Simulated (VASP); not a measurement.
A run of VASP 6.6.1:

Contents of POSCAR:

```
Li2IF
1.0
    1.8859540695      1.0888560897      5.7251745220
   -1.8859540695      1.0888560897      5.7251745220
    0.0000000000     -2.1777121794      5.7251745220
F I Li
1 1 2
Direct
    1.0000000000      0.0000000000      0.0000000000
    0.5000000000      0.5000000000      0.5000000000
    0.2720042945      0.2720042945      0.2720042945
    0.7279957055      0.7279957055      0.7279957055
```

Contents of INCAR.step1:

```
SYSTEM = Li2IF
PREC     = Accurate       ! precision mode
ENCUT    = 520            ! plane-wave cutoff, eV
ISMEAR   = 0              ! smearing method
SIGMA    = 0.01           ! smearing width, eV
LREAL    = .False.        ! projectors in reciprocal space
LASPH    = .True.         ! aspherical terms in the spheres
NELM     = 100            ! most SCF steps
NBANDS   = 18             ! bands
GGA      = PE             ! functional
ALGO     = Normal         ! electronic algorithm
EDIFF    = 1E-4           ! SCF threshold, eV
LWAVE    = .True.         ! write WAVECAR
LCHARG   = .False.        ! write CHGCAR
```

File INCAR.step2:

```
SYSTEM = Li2IF
PREC     = Accurate       ! precision mode
ENCUT    = 520            ! plane-wave cutoff, eV
EDIFF    = 1E-6           ! SCF threshold, eV
ISMEAR   = 0              ! smearing method
SIGMA    = 0.01           ! smearing width, eV
LREAL    = .False.        ! projectors in reciprocal space
LASPH    = .True.         ! aspherical terms in the spheres
NELM     = 100            ! most SCF steps
ALGO     = Normal         ! electronic algorithm
ISIF     = 2              ! what is computed and relaxed
LWAVE    = .False.        ! write WAVECAR
LCHARG   = .True.         ! write CHGCAR
METAGGA  = R2SCAN         ! meta-GGA
LMIXTAU  = .True.       
LELF     = .True.         ! ELF
LVHAR    = .True.       
NBANDS   = 18             ! bands
ISTART   = 1
```

File KPOINTS:

```
regular mesh
0
Gamma
  6 6 6
  0 0 0
```

Potentials or basis: VASP PAW PBE potentials, release 64 (F, I, Li_sv).

Run with:

```console
$ cat potpaw_PBE.64/F/POTCAR potpaw_PBE.64/I/POTCAR potpaw_PBE.64/Li_sv/POTCAR > POTCAR
$ cp INCAR.step1 INCAR
$ mpirun -np 1 vasp_std > vasp.out
$ cp INCAR.step2 INCAR
$ mpirun -np 1 vasp_std > vasp.out
```

Hardware: 1 thread of Intel(R) Xeon(R) Processor (Emerald Rapids), on a shared host.

Question: Estimate the wall time of this run.

Answer: Run time: 9.4 min on 1 thread of Intel(R) Xeon(R) Processor (Emerald Rapids) (shared host), peak memory 0.38 GiB. Counts: k points 32.
